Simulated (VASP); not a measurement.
# WSeS (v_hb.b) in VASP: single point with PBEsol+D3(BJ)

Aim: the single point of WSeS (v_hb.b) with PBEsol+D3(BJ).

Everything below comes from runs of VASP 6.6.1. Logs are shortened: lines on timing, memory, paths and dates and some standing lists are left out, and cuts for length are marked.

**1. The cell of the first run**

The cell holds a slab with vacuum, 3 atoms: a = 3.181 Å, b = 3.181 Å, c = 24.520 Å, α = 90.00°, β = 90.00°, γ = 120.00°.

**2. Single point, PBEsol+D3(BJ)**

The input, INCAR:

```
SYSTEM = WSeS
PREC = Accurate
ENCUT = 400
EDIFF = 1E-6
ISMEAR = 0
SIGMA = 0.04
LREAL = .False.
LASPH = .True.
NELM = 120
ALGO = Normal
ISIF = 2
LWAVE = .False.
LCHARG = .False.
LDIPOL = .True.
IDIPOL = 3
DIPOL = 0.5 0.5 0.617
GGA = PS
IVDW = 12
NBANDS = 20
GGA_COMPAT = .False.
NELMDL = -8
```

The input, KPOINTS:

```
regular mesh
0
Gamma
  12 12 1
  0 0 0
```

The input, POSCAR:

```
WSeS
1.0
    3.1812230228      0.0000000000      0.0000000000
   -1.5906115114      2.7550199529      0.0000000000
    0.0000000000      0.0000000000     24.5200000000
S W Se
1 1 1
Direct
    0.0000000000      0.0000000000      0.5524094362
    0.3333333333      0.6666666667      0.6149558684
    0.0000000000      0.0000000000      0.6848284652
```

Potentials or basis: VASP PAW PBE potentials, release 64 (S, W_sv, Se).

Run with:

```sh
$ cat potpaw_PBE.64/S/POTCAR potpaw_PBE.64/W_sv/POTCAR potpaw_PBE.64/Se/POTCAR > POTCAR
$ mpirun -np 1 vasp_std > vasp.out
```

OUTCAR:

```text
SYSTEM = WSeS
   PREC = Accurate
   ENCUT = 400
   EDIFF = 1E-6
   ISMEAR = 0
   LREAL = .False.
   LASPH = .True.
   NELM = 120
   ISIF = 2
   GGA = PS
   IVDW = 12
   NELMDL = -8
 IVDW          = 12

 ion  position               nearest neighbor table
   1  0.000  0.000  0.552-   2 2.39   2 2.39   2 2.39
   2  0.333  0.667  0.615-   1 2.39   1 2.39   1 2.39   3 2.51   3 2.51   3 2.51
   3  0.000  0.000  0.685-   2 2.51   2 2.51   2 2.51

  LATTYP: Found a hexagonal cell.
 ALAT       =     3.1812230228
 C/A-ratio  =     7.7077274445

  Lattice vectors:

 A1 = (   3.1812230228,   0.0000000000,   0.0000000000)
 A2 = (  -1.5906115114,   2.7550199529,   0.0000000000)
 A3 = (   0.0000000000,   0.0000000000,  24.5200000000)

Analysis of symmetry for initial positions (statically):
=====================================================================
 Subroutine PRICEL returns:
 Original cell was already a primitive cell.

 Routine SETGRP: Setting up the symmetry group for a
 hexagonal supercell.

 Subroutine GETGRP returns: Found  6 space group operations
 (whereof  6 operations were pure point group operations)
 out of a pool of 24 trial point group operations.

The static configuration has the point symmetry C_3v.

Analysis of symmetry for dynamics (positions and initial velocities):
=====================================================================
 Subroutine PRICEL returns:
 Original cell was already a primitive cell.

 Routine SETGRP: Setting up the symmetry group for a
 hexagonal supercell.

 Subroutine GETGRP returns: Found  6 space group operations
 (whereof  6 operations were pure point group operations)
 out of a pool of 24 trial point group operations.

The dynamic configuration has the point symmetry C_3v.

 Subroutine INISYM returns: Found  6 space group operations
 (whereof  6 operations are pure point group operations),
 and found     1 'primitive' translations

----------------------------------------------------------------------------------------

                                     Primitive cell

  volume of cell :     214.9014

  direct lattice vectors                    reciprocal lattice vectors
     3.181223023  0.000000000  0.000000000     0.314344512  0.181486889  0.000000000
    -1.590611511  2.755019953  0.000000000     0.000000000  0.362973778  0.000000000
     0.000000000  0.000000000 24.520000000     0.000000000  0.000000000  0.040783034

  length of vectors
     3.181223023  3.181223023 24.520000000     0.362973778  0.362973778  0.040783034

  position of ions in fractional coordinates (direct lattice)
     0.000000000  0.000000000  0.552409436
     0.333333333  0.666666667  0.614955868
     0.000000000  0.000000000  0.684828465

  ion indices of the primitive-cell ions
   primitive index   ion index
                 1           1
                 2           2
                 3           3

----------------------------------------------------------------------------------------

 KPOINTS: regular mesh

Automatic generation of k-mesh.
 Grid dimensions read from file:
 generate k-points for:   12   12    1

 Generating k-lattice:

  Cartesian coordinates                     Fractional coordinates (reciprocal lattice)
     0.026195376  0.015123907  0.000000000     0.083333333  0.000000000  0.000000000
     0.000000000  0.030247815  0.000000000     0.000000000  0.083333333  0.000000000
     0.000000000  0.000000000  0.040783034     0.000000000  0.000000000  1.000000000

  Length of vectors
     0.030247815  0.030247815  0.040783034

  Shift w.r.t. Gamma in fractional coordinates (k-lattice)
     0.000000000  0.000000000  0.000000000

 Subroutine IBZKPT returns following result:
 ===========================================

 Found     19 irreducible k-points:

 Following reciprocal coordinates:
            Coordinates               Weight
  0.000000  0.000000  0.000000      1.000000
  0.083333  0.000000  0.000000      6.000000
  0.166667  0.000000  0.000000      6.000000
  0.250000  0.000000  0.000000      6.000000
  0.333333  0.000000  0.000000      6.000000
  0.416667  0.000000  0.000000      6.000000
[... 11 lines left out ...]
  0.333333  0.250000  0.000000     12.000000
  0.333333  0.333333  0.000000      2.000000
   k-points           NKPTS =     19   k-points in BZ     NKDIM =     19   number of bands    NBANDS=     20
   number of dos      NEDOS =    301   number of ions     NIONS =      3
   total plane-waves  NPLWV =  92160
   dimension x,y,z NGX =    24 NGY =   24 NGZ =  160
   dimension x,y,z NGXF=    48 NGYF=   48 NGZF=  320
   ions per type =               1   1   1
   NGX,Y,Z   is equivalent  to a cutoff of  12.54, 12.54, 10.85 a.u.
   NGXF,Y,Z  is equivalent  to a cutoff of  25.08, 25.08, 21.70 a.u.
 SYSTEM =  WSeS
   PREC   = accura    normal or accurate (medium, high low for compatibility)
   ISTART =      0    job   : 0-new  1-cont  2-samecut
   ICHARG =      2    charge: 1-file 2-atom 10-const
   ISPIN  =      1    spin polarized calculation?
   LNONCOLLINEAR =      F non collinear calculations
   LSORBIT =      F    spin-orbit coupling
   LASPH  =      T    aspherical Exc in radial PAW
   ENCUT  =  400.0 eV  29.40 Ry    5.42 a.u.   5.19  5.19 39.99*2*pi/ulx,y,z
   NELM   =    120;   NELMIN=  2; NELMDL= -8     # of ELM steps
   EDIFF  = 0.1E-05   stopping-criterion for ELM
   LREAL  =      F    real-space projection
[... 7 lines left out ...]
   TEBEG  =    0.0;   TEEND  =   0.0 temperature during run
   PSTRESS=    0.0 pullay stress
   NELECT =      26.0000    total number of electrons
   NUPDOWN=      -1.0000    fix difference up-down
   EMIN   =  10.00;   EMAX   =-10.00  energy-range for DOS
   EFERMI =   0.00;   METHOD = LEGACY
   ISMEAR =     0;   SIGMA  =   0.04  broadening in eV -4-tet -1-fermi 0-gaus
   EFERMI_NEDOS =   21; number of points for ismear=-14 and -15
   IALGO  =     38    algorithm
   IMIX   =      4    mixing-type and parameters
     AMIX     =   0.40;   BMIX     =  1.00
     AMIX_MAG =   1.60;   BMIX_MAG =  1.00
  volume/ion in A,a.u.               =      71.63       483.41
  Fermi-wavevector in a.u.,A,eV,Ry     =   0.809691  1.530095  8.919981  0.655600
  Thomas-Fermi vector in A             =   1.918729
   LORBIT       =      0    0 simple, 1 ext, 2 COOP (PROOUT), +10 PAW based schemes
   GGA     = PS    functional components
   LHFCALC =     F    Hartree Fock is set to
   AEXX    =    0.0000 exact exchange contribution
   IVDW    =    12    specifies the selected vdW correction
   LEPSILON=     F    determine dielectric tensor
   LRPA    =     F    only Hartree local field effects (RPA)
 non-spin polarized calculation
 Gauss-broadening in eV      SIGMA  =   0.04
  energy-cutoff  :      400.00
  volume of cell :      214.90
 maximum number of plane-waves:      3925
 NGX is ok and might be reduce to    24
   NGX = 11   NGY = 11   NGZ = 79

 dipolmoment           0.000000      0.000000      0.000017 electrons x Angstroem

 number of electron      26.0000000 magnetization

 dipolmoment           0.000000      0.000000     -0.033344 electrons x Angstroem

 Free energy of the ion-electron system (eV)
  ---------------------------------------------------
  ext. energy  EPLUGINS =         0.00000000
  ---------------------------------------------------
  free energy    TOTEN  =       -24.20440427 eV

  energy without entropy =      -24.20440427  energy(sigma->0) =      -24.20440427

 E-fermi :  -2.0135     XC(G=0):  -3.2779

 val. band max:       -2.3415321538   @ k =   0.3333   0.3333   0.0000
 cond. band min:      -0.5369180409   @ k =   0.1667   0.1667   0.0000
 fundamental gap:      1.8046141128
 Fermi energy:        -2.0134743976

 k-point     1 :       0.0000    0.0000    0.0000
  band No.  band energies     occupation
      1     -76.1923      2.00000
      2     -40.4892      2.00000
      3     -40.2860      2.00000
      4     -40.2860      2.00000
      5     -17.3589      2.00000
      6     -15.7755      2.00000
[... 12 lines left out ...]
     19       2.9629      0.00000
     20       3.1066      0.00000

 k-point     2 :       0.0833    0.0000    0.0000
  band No.  band energies     occupation
      1     -76.1912      2.00000
      2     -40.4849      2.00000
      3     -40.3092      2.00000
      4     -40.2914      2.00000
      5     -17.2408      2.00000
      6     -15.7218      2.00000
[... 12 lines left out ...]
     19       3.2167      0.00000
     20       3.2541      0.00000

 k-point     3 :       0.1667    0.0000    0.0000
  band No.  band energies     occupation
      1     -76.1881      2.00000
      2     -40.4731      2.00000
      3     -40.3721      2.00000
      4     -40.3061      2.00000
      5     -16.9022      2.00000
      6     -15.5689      2.00000
[... 12 lines left out ...]
     19       3.6442      0.00000
     20       3.6960      0.00000

 k-point     4 :       0.2500    0.0000    0.0000
  band No.  band energies     occupation
      1     -76.1838      2.00000
      2     -40.4580      2.00000
      3     -40.4559      2.00000
      4     -40.3260      2.00000
      5     -16.3919      2.00000
      6     -15.3430      2.00000
[... 12 lines left out ...]
     19       4.2241      0.00000
     20       4.3476      0.00000

 k-point     5 :       0.3333    0.0000    0.0000
  band No.  band energies     occupation
      1     -76.1795      2.00000
      2     -40.5404      2.00000
      3     -40.4408      2.00000
      4     -40.3458      2.00000
      5     -15.8013      2.00000
      6     -15.0916      2.00000
[... 12 lines left out ...]
     19       4.5617      0.00000
     20       4.9427      0.00000
[... 238 lines left out ...]
      6     -14.7080      2.00000
[... 12 lines left out ...]
     19       6.0222      0.00000
     20       6.5685      0.00000

 k-point    17 :       0.2500    0.2500    0.0000
  band No.  band energies     occupation
      1     -76.1753      2.00000
      2     -40.5608      2.00000
      3     -40.4297      2.00000
      4     -40.4246      2.00000
      5     -15.1214      2.00000
      6     -14.7844      2.00000
[... 12 lines left out ...]
     19       5.5455      0.00000
     20       5.8726      0.00000

 k-point    18 :       0.3333    0.2500    0.0000
  band No.  band energies     occupation
      1     -76.1737      2.00000
      2     -40.5648      2.00000
      3     -40.4636      2.00000
      4     -40.4186      2.00000
      5     -14.8385      2.00000
      6     -14.6509      2.00000
[... 12 lines left out ...]
     19       5.2591      0.00000
     20       6.5684      0.00000

 k-point    19 :       0.3333    0.3333    0.0000
  band No.  band energies     occupation
      1     -76.1731      2.00000
      2     -40.5380      2.00000
      3     -40.5045      2.00000
      4     -40.4165      2.00000
      5     -14.7395      2.00000
      6     -14.5929      2.00000
[... 12 lines left out ...]
     19       4.6414      0.00000
     20       6.8515      0.00000

------------------------ aborting loop because EDIFF is reached ----------------------------------------

 vacuum level on the upper side and lower side of the slab       (xc-potential included)        -0.349         0.326

 Edisp (eV)   -0.81786

 E8    (eV) :    -0.5614

  FORCE on cell =-STRESS in cart. coord.  units (eV):
  Direction    XX          YY          ZZ          XY          YZ          ZX
  --------------------------------------------------------------------------------------
  -------------------------------------------------------------------------------------
  Total       0.16349     0.16349     0.31222     0.00000     0.00000     0.00000
  in kB       1.21887     1.21887     2.32769     0.00000     0.00000     0.00000
  external pressure =        1.59 kB  Pullay stress =        0.00 kB

 VOLUME and BASIS-vectors are now :
 -----------------------------------------------------------------------------
  energy-cutoff  :      400.00
  volume of cell :      214.90
      direct lattice vectors                 reciprocal lattice vectors
     3.181223023  0.000000000  0.000000000     0.314344512  0.181486889  0.000000000
    -1.590611511  2.755019953  0.000000000     0.000000000  0.362973778  0.000000000
     0.000000000  0.000000000 24.520000000     0.000000000  0.000000000  0.040783034

 POSITION                                       TOTAL-FORCE (eV/Angst)
 -----------------------------------------------------------------------------------
      0.00000      0.00000     13.54508        -0.000000      0.000000     -0.143849
     -0.00000      1.83668     15.07872         0.000000      0.000000      0.073309
      0.00000      0.00000     16.79199         0.000000     -0.000000      0.070540
 -----------------------------------------------------------------------------------
    total drift:                                0.000000     -0.000000      0.000295

  FREE ENERGIE OF THE ION-ELECTRON SYSTEM (eV)
  ---------------------------------------------------
  free  energy   TOTEN  =       -25.0222639894 eV

  energy  without entropy=      -25.0222639894  energy(sigma->0) =      -25.02226399

 vacuum level on the upper side and lower side of the slab         2.671         3.367
```

Run time: 2.7 min. Hardware: 1 thread of AMD EPYC 7R43 (Zen 3), shared host; peak memory 0.27 GiB.

What came out:

- Free energy: -25.0223 eV
- Largest force: 0.144 eV/Å
- Band gap on the k mesh: 1.80 eV, indirect (least direct gap 1.93 eV)
- Dispersion energy per atom: -0.273 eV

Forces on the atoms (eV/Å):
```
S    0.000  0.000 -0.144
W    0.000  0.000  0.073
Se   0.000  0.000  0.071
```

Caveat: the PAW data sets were made with another functional, which shifts forces and pressure a little; spin-orbit coupling is left out, which moves the levels of the heavy elements.
